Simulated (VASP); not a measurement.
# HgPd2O4 (Fd-3m) in VASP: single point with PBE

Aim: the single point of HgPd2O4 with PBE.

Program: VASP 6.6.1. These are calculated values, not measurements. Logs are shortened: lines on timing, memory, paths and dates and some standing lists are left out, and cuts for length are marked.

## (1) The cell of the first run

The structure is cubic, space group Fd-3m (No. 227). Conventional cell: a = 8.737 Å, b = 8.737 Å, c = 8.737 Å, α = 90.00°, β = 90.00°, γ = 90.00°. Within 2.9 Å of Hg (site symmetry -43m) lie 4 O at 2.20 Å. Pd (site symmetry -3m) has 6 O at 2.02 Å within 2.7 Å. Within 2.7 Å of O (site symmetry 3m) lie 3 Pd at 2.02 Å and 1 Hg at 2.20 Å and 3 O at 2.59 Å.

## (2) Single point, PBE

File INCAR:

```
ALGO     = Normal         # electronic algorithm
EDIFF    = 1E-6           # SCF threshold, eV
ENCUT    = 600            # plane-wave cutoff, eV
GGA      = PE             # functional
GGA_COMPAT= False        
ISIF     = 2              # what is computed and relaxed
ISMEAR   = -5             # smearing method
LASPH    = True           # aspherical terms in the spheres
LCHARG   = False          # write CHGCAR
LREAL    = False          # projectors in reciprocal space
LWAVE    = False          # write WAVECAR
NBANDS   = 69             # bands
NELM     = 120            # most SCF steps
PREC     = Accurate       # precision mode
SIGMA    = 0.1            # smearing width, eV
```

File KPOINTS:

```
k-points
0
Gamma
  5 5 5
```

File POSCAR:

```
HgPd2O4
1.0
    0.0000000000      4.3685650000      4.3685650000
    4.3685650000      0.0000000000      4.3685650000
    4.3685650000      4.3685650000      0.0000000000
Hg Pd O
2 4 8
Direct
    0.3750000000      0.3750000000      0.3750000000
    0.6250000000      0.6250000000      0.6250000000
    0.0000000000      0.0000000000      0.0000000000
    0.5000000000      0.0000000000      0.0000000000
    0.0000000000      0.0000000000      0.5000000000
    0.0000000000      0.5000000000      0.0000000000
    0.2296800000      0.2296800000      0.2296800000
    0.1890400000      0.7703200000      0.7703200000
    0.2296800000      0.2296800000      0.8109600000
    0.7703200000      0.1890400000      0.7703200000
    0.8109600000      0.2296800000      0.2296800000
    0.7703200000      0.7703200000      0.7703200000
    0.2296800000      0.8109600000      0.2296800000
    0.7703200000      0.7703200000      0.1890400000
```

Potentials or basis: VASP PAW PBE potentials, release 64 (Hg, Pd, O).

Command:

```bash
$ cat potpaw_PBE.64/Hg/POTCAR potpaw_PBE.64/Pd/POTCAR potpaw_PBE.64/O/POTCAR > POTCAR
$ mpirun -np 1 vasp_std > vasp.out
```

OUTCAR:

```text
EDIFF = 1E-6
   ENCUT = 600
   GGA = PE
   ISIF = 2
   ISMEAR = -5
   LASPH = True
   LREAL = False
   NELM = 120
   PREC = Accurate

 ion  position               nearest neighbor table
   1  0.375  0.375  0.375-   7 2.20   9 2.20  11 2.20  13 2.20   4 3.62   5 3.62   3 3.62   4 3.62
                             6 3.62   4 3.62   5 3.62   6 3.62   3 3.62   5 3.62   6 3.62   3 3.62
   2  0.625  0.625  0.625-  12 2.20  10 2.20   8 2.20  14 2.20   5 3.62   6 3.62   4 3.62   3 3.62
                             4 3.62   6 3.62   3 3.62   4 3.62   5 3.62   3 3.62   5 3.62   6 3.62
   3  0.000  0.000  0.000-   8 2.02   9 2.02  10 2.02  11 2.02  13 2.02  14 2.02   4 3.09   5 3.09
                             6 3.09   5 3.09   6 3.09   4 3.09   1 3.62   2 3.62   1 3.62   2 3.62
   4  0.500  0.000  0.000-   9 2.02  10 2.02  13 2.02  14 2.02   7 2.02  12 2.02   3 3.09   5 3.09
                             6 3.09   3 3.09   5 3.09   6 3.09   2 3.62   1 3.62   2 3.62   2 3.62
   5  0.000  0.000  0.500-   8 2.02  10 2.02  11 2.02  13 2.02  12 2.02   7 2.02   3 3.09   3 3.09
                             4 3.09   6 3.09   6 3.09   4 3.09   2 3.62   2 3.62   1 3.62   1 3.62
   6  0.000  0.500  0.000-   8 2.02   9 2.02  11 2.02  14 2.02  12 2.02   7 2.02   3 3.09   5 3.09
                             3 3.09   4 3.09   5 3.09   4 3.09   2 3.62   2 3.62   2 3.62   1 3.62
   7  0.230  0.230  0.230-   4 2.02   5 2.02   6 2.02   1 2.20
   8  0.189  0.770  0.770-   5 2.02   6 2.02   3 2.02   2 2.20
   9  0.230  0.230  0.811-   4 2.02   6 2.02   3 2.02   1 2.20
  10  0.770  0.189  0.770-   4 2.02   5 2.02   3 2.02   2 2.20
  11  0.811  0.230  0.230-   5 2.02   6 2.02   3 2.02   1 2.20
  12  0.770  0.770  0.770-   4 2.02   5 2.02   6 2.02   2 2.20
  13  0.230  0.811  0.230-   4 2.02   5 2.02   3 2.02   1 2.20
  14  0.770  0.770  0.189-   4 2.02   6 2.02   3 2.02   2 2.20

  LATTYP: Found a face centered cubic cell.
 ALAT       =     8.7371300000

  Lattice vectors:

 A1 = (   0.0000000000,   4.3685650000,   4.3685650000)
 A2 = (   4.3685650000,   0.0000000000,   4.3685650000)
 A3 = (   4.3685650000,   4.3685650000,   0.0000000000)

Analysis of symmetry for initial positions (statically):
=====================================================================
 Subroutine PRICEL returns:
 Original cell was already a primitive cell.

 Routine SETGRP: Setting up the symmetry group for a
 face centered cubic supercell.

 Subroutine GETGRP returns: Found 48 space group operations
 (whereof 12 operations were pure point group operations)
 out of a pool of 48 trial point group operations.

The static configuration has the point symmetry D_3d.
 The point group associated with its full space group is O_h .

Analysis of symmetry for dynamics (positions and initial velocities):
=====================================================================
 Subroutine PRICEL returns:
 Original cell was already a primitive cell.

 Routine SETGRP: Setting up the symmetry group for a
 face centered cubic supercell.

 Subroutine GETGRP returns: Found 48 space group operations
 (whereof 12 operations were pure point group operations)
 out of a pool of 48 trial point group operations.

The dynamic configuration has the point symmetry D_3d.
 The point group associated with its full space group is O_h .

 Subroutine INISYM returns: Found 48 space group operations
 (whereof 12 operations are pure point group operations),
 and found     1 'primitive' translations

----------------------------------------------------------------------------------------

                                     Primitive cell

  volume of cell :     166.7425

  direct lattice vectors                    reciprocal lattice vectors
     0.000000000  4.368565000  4.368565000    -0.114454060  0.114454060  0.114454060
     4.368565000  0.000000000  4.368565000     0.114454060 -0.114454060  0.114454060
     4.368565000  4.368565000  0.000000000     0.114454060  0.114454060 -0.114454060

  length of vectors
     6.178083871  6.178083871  6.178083871     0.198240247  0.198240247  0.198240247

  position of ions in fractional coordinates (direct lattice)
     0.375000000  0.375000000  0.375000000
     0.625000000  0.625000000  0.625000000
     0.000000000  0.000000000  0.000000000
     0.500000000  0.000000000  0.000000000
     0.000000000  0.000000000  0.500000000
     0.000000000  0.500000000  0.000000000
     0.229680000  0.229680000  0.229680000
     0.189040000  0.770320000  0.770320000
     0.229680000  0.229680000  0.810960000
[... 36 lines left out ...]
     0.022890812  0.022890812 -0.022890812     0.000000000  0.000000000  0.200000000

  Length of vectors
     0.039648049  0.039648049  0.039648049

  Shift w.r.t. Gamma in fractional coordinates (k-lattice)
     0.000000000  0.000000000  0.000000000

 TETIRR: Found     24 inequivalent tetrahedra from      750

 Subroutine IBZKPT returns following result:
 ===========================================

 Found     10 irreducible k-points:

 Following reciprocal coordinates:
            Coordinates               Weight
  0.000000  0.000000  0.000000      1.000000
  0.200000  0.000000  0.000000      8.000000
  0.400000  0.000000  0.000000      8.000000
  0.200000  0.200000  0.000000      6.000000
  0.400000  0.200000  0.000000     24.000000
 -0.400000  0.200000  0.000000     24.000000
 -0.200000  0.200000  0.000000     12.000000
  0.400000  0.400000  0.000000      6.000000
 -0.400000  0.400000  0.000000     12.000000
 -0.400000  0.400000  0.200000     24.000000
   k-points           NKPTS =     10   k-points in BZ     NKDIM =     10   number of bands    NBANDS=     69
   number of dos      NEDOS =    301   number of ions     NIONS =     14
   total plane-waves  NPLWV = 125000
   dimension x,y,z NGX =    50 NGY =   50 NGZ =   50
   dimension x,y,z NGXF=   100 NGYF=  100 NGZF=  100
   ions per type =               2   4   8
   NGX,Y,Z   is equivalent  to a cutoff of  13.45, 13.45, 13.45 a.u.
   NGXF,Y,Z  is equivalent  to a cutoff of  26.91, 26.91, 26.91 a.u.
 SYSTEM =  unknown system
   PREC   = accura    normal or accurate (medium, high low for compatibility)
   ISTART =      0    job   : 0-new  1-cont  2-samecut
   ICHARG =      2    charge: 1-file 2-atom 10-const
   ISPIN  =      1    spin polarized calculation?
   LNONCOLLINEAR =      F non collinear calculations
   LSORBIT =      F    spin-orbit coupling
   LASPH  =      T    aspherical Exc in radial PAW
   ENCUT  =  600.0 eV  44.10 Ry    6.64 a.u.  12.34 12.34 12.34*2*pi/ulx,y,z
   NELM   =    120;   NELMIN=  2; NELMDL= -5     # of ELM steps
   EDIFF  = 0.1E-05   stopping-criterion for ELM
   LREAL  =      F    real-space projection
[... 7 lines left out ...]
   TEBEG  =    0.0;   TEEND  =   0.0 temperature during run
   PSTRESS=    0.0 pullay stress
   NELECT =     112.0000    total number of electrons
   NUPDOWN=      -1.0000    fix difference up-down
   EMIN   =  10.00;   EMAX   =-10.00  energy-range for DOS
   EFERMI =   0.00;   METHOD = LEGACY
   ISMEAR =    -5;   SIGMA  =   0.10  broadening in eV -4-tet -1-fermi 0-gaus
   EFERMI_NEDOS =   21; number of points for ismear=-14 and -15
   IALGO  =     38    algorithm
   IMIX   =      4    mixing-type and parameters
     AMIX     =   0.40;   BMIX     =  1.00
     AMIX_MAG =   1.60;   BMIX_MAG =  1.00
  volume/ion in A,a.u.               =      11.91        80.37
  Fermi-wavevector in a.u.,A,eV,Ry     =   1.433723  2.709344 27.967629  2.055563
  Thomas-Fermi vector in A             =   2.553210
   LORBIT       =      0    0 simple, 1 ext, 2 COOP (PROOUT), +10 PAW based schemes
   GGA     = PE    functional components
   LHFCALC =     F    Hartree Fock is set to
   AEXX    =    0.0000 exact exchange contribution
   IVDW    =     0    specifies the selected vdW correction
   LEPSILON=     F    determine dielectric tensor
   LRPA    =     F    only Hartree local field effects (RPA)
 non-spin polarized calculation
 Fermi weights with tetrahedron method with Bloechl corrections
  energy-cutoff  :      600.00
  volume of cell :      166.74
 maximum number of plane-waves:      5601
 NGX is ok and might be reduce to    50

 number of electron     112.0000037 magnetization

 Free energy of the ion-electron system (eV)
  ---------------------------------------------------
  ext. energy  EPLUGINS =         0.00000000
  ---------------------------------------------------
  free energy    TOTEN  =       -63.30269959 eV

  energy without entropy =      -63.30269959  energy(sigma->0) =      -63.30269959

 E-fermi :   6.6666     XC(G=0): -11.7306

 val. band max:        6.6746746940   @ k =   0.4000   0.2000   0.0000
 cond. band min:       6.6679721313   @ k =   0.2000   0.2000   0.0000
 fundamental gap:     -0.0067025627
 Fermi energy:         6.6666211296

 k-point     1 :       0.0000    0.0000    0.0000
  band No.  band energies     occupation
      1     -14.4567      2.00000
      2     -13.3869      2.00000
      3     -13.3869      2.00000
      4     -13.3869      2.00000
      5     -13.3813      2.00000
      6     -12.9286      2.00000
[... 699 lines left out ...]
     67      13.2511      0.00000
     68      13.6894      0.00000
 [bands above 68 left out]

------------------------ aborting loop because EDIFF is reached ----------------------------------------

  FORCE on cell =-STRESS in cart. coord.  units (eV):
  Direction    XX          YY          ZZ          XY          YZ          ZX
  --------------------------------------------------------------------------------------
  -------------------------------------------------------------------------------------
  Total       28.5396935     28.5396935     28.5396935     -0.0000000      0.0000000      0.0000000
  in kB      274.2290669    274.2290669    274.2290669     -0.0000000      0.0000000      0.0000000
  external PRESSURE =     274.2290669 kB  Pullay stress =       0.0000000 kB

 VOLUME and BASIS-vectors are now :
 -----------------------------------------------------------------------------
  energy-cutoff  :      600.00
  volume of cell :      166.74
      direct lattice vectors                 reciprocal lattice vectors
     0.000000000  4.368565000  4.368565000    -0.114454060  0.114454060  0.114454060
     4.368565000  0.000000000  4.368565000     0.114454060 -0.114454060  0.114454060
     4.368565000  4.368565000  0.000000000     0.114454060  0.114454060 -0.114454060

 POSITION                                       TOTAL-FORCE (eV/Angst)
 -----------------------------------------------------------------------------------
      3.27642      3.27642      3.27642        -0.000000     -0.000000      0.000000
      5.46071      5.46071      5.46071        -0.000000      0.000000      0.000000
      0.00000      0.00000      0.00000        -0.000000      0.000000      0.000000
      0.00000      2.18428      2.18428        -0.000000      0.000000      0.000000
      2.18428      2.18428      0.00000        -0.000000     -0.000000      0.000000
      2.18428      0.00000      2.18428        -0.000000      0.000000      0.000000
      2.00674      2.00674      2.00674         0.255528      0.255528      0.255528
      6.73039      4.19103      4.19103        -0.255528      0.255528      0.255528
      4.54610      4.54610      2.00674        -0.255528     -0.255528      0.255528
      4.19103      6.73039      4.19103         0.255528     -0.255528      0.255528
      2.00674      4.54610      4.54610         0.255528     -0.255528     -0.255528
      6.73039      6.73039      6.73039        -0.255528     -0.255528     -0.255528
      4.54610      2.00674      4.54610        -0.255528      0.255528     -0.255528
      4.19103      4.19103      6.73039         0.255528      0.255528     -0.255528
 -----------------------------------------------------------------------------------
    total drift:                               -0.000000     -0.000000      0.000000

  FREE ENERGIE OF THE ION-ELECTRON SYSTEM (eV)
  ---------------------------------------------------
  free  energy   TOTEN  =       -63.3026995909 eV

  energy  without entropy=      -63.3026995909  energy(sigma->0) =      -63.30269959
```

It took 4.8 min on 1 thread of Intel Xeon (Emerald Rapids), shared host; peak memory 0.42 GiB.

What came out:

```yaml
Free_energy: -63.3027 eV
Pressure: 27.4 GPa
Largest_force: 0.443 eV/Å
Band_gap_on_the_k_mesh: zero (bands 56 and 57 overlap by 0.16 eV)
```

Forces in eV/Å, atoms in the order of the input:
```
Hg   0.000  0.000  0.000
Hg   0.000  0.000  0.000
Pd   0.000  0.000  0.000
Pd   0.000  0.000  0.000
Pd   0.000  0.000  0.000
Pd   0.000  0.000  0.000
O    0.256  0.256  0.256
O   -0.256  0.256  0.256
O   -0.256 -0.256  0.256
O    0.256 -0.256  0.256
O    0.256 -0.256 -0.256
O   -0.256 -0.256 -0.256
O   -0.256  0.256 -0.256
O    0.256  0.256 -0.256
```

Caveat: the cell stands under pressure; spin-orbit coupling is left out, which moves the levels of the heavy elements; tetrahedron occupations give inexact forces and stress in metals.
